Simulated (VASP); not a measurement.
Here is a VASP 6.6.1 calculation.

File POSCAR:

```
ZnO
1.0
    3.2300572067      0.0000000000      0.0000000000
   -1.6150286033      2.7973115966      0.0000000000
    0.0000000000      0.0000000000      5.2141142653
Zn O
2 2
Direct
    0.3333333333      0.6666666667      0.5000326392
    0.6666666667      0.3333333333      0.0000326392
    0.6666666667      0.3333333333      0.3789773608
    0.3333333333      0.6666666667      0.8789773608
```

The input INCAR.step1:

```
SYSTEM = ZnO
  PREC = Accurate
  ENCUT = 520
  EDIFF = 1E-5
  ISMEAR = 0
  SIGMA = 0.01
  LREAL = .FALSE.
  LASPH = .TRUE.
  NELM = 100
  ALGO = Normal
  ISIF = 2
  LWAVE = .TRUE.
  LCHARG = .FALSE.
  NBANDS = 26
  GGA = PE
  KPAR = 2
```

File INCAR.step2:

```
SYSTEM = ZnO
  PREC = Accurate
  ENCUT = 520
  EDIFF = 1E-6
  ISMEAR = 0
  SIGMA = 0.01
  LREAL = .FALSE.
  LASPH = .TRUE.
  NELM = 100
  ALGO = Normal
  ISIF = 2
  LWAVE = .FALSE.
  LCHARG = .FALSE.
  GGA = PE
  LHFCALC = .TRUE.
  HFSCREEN = 0.2079
  PRECFOCK = Normal
  NBANDS = 26
  ISTART = 1
  KPAR = 2
```

File KPOINTS:

```
regular mesh
0
G
  6 6 4
  0 0 0
```

Potentials or basis: VASP PAW PBE potentials, release 64 (Zn, O).

Run with:

```console
$ cat potpaw_PBE.64/Zn/POTCAR potpaw_PBE.64/O/POTCAR > POTCAR
$ cp INCAR.step1 INCAR
$ mpirun -np 2 vasp_std > vasp.out
$ cp INCAR.step2 INCAR
$ mpirun -np 2 vasp_std > vasp.out
```

Task: What does it give for the pressure?

Result: 3.3 GPa.

Task: Predict the largest force.

Result: 0.013 eV/Å.

Task: What does it give for the band gap on the k mesh?

Result: 2.49 eV.

Stress tensor (GPa, compression positive):
```
3.45 0.00 0.00
0.00 3.45 0.00
0.00 0.00 3.05
```

Caveat: the cell stands under pressure; the PAW data sets were made with another functional, which shifts forces and pressure a little.

Run time: the HSE06 single point behind this (4 atoms in its input) took 1.9 h (wall time) on 2 MPI ranks of Intel Xeon Platinum 8259CL (Skylake/Cascade Lake). The host was shared with other jobs, which can slow a run.
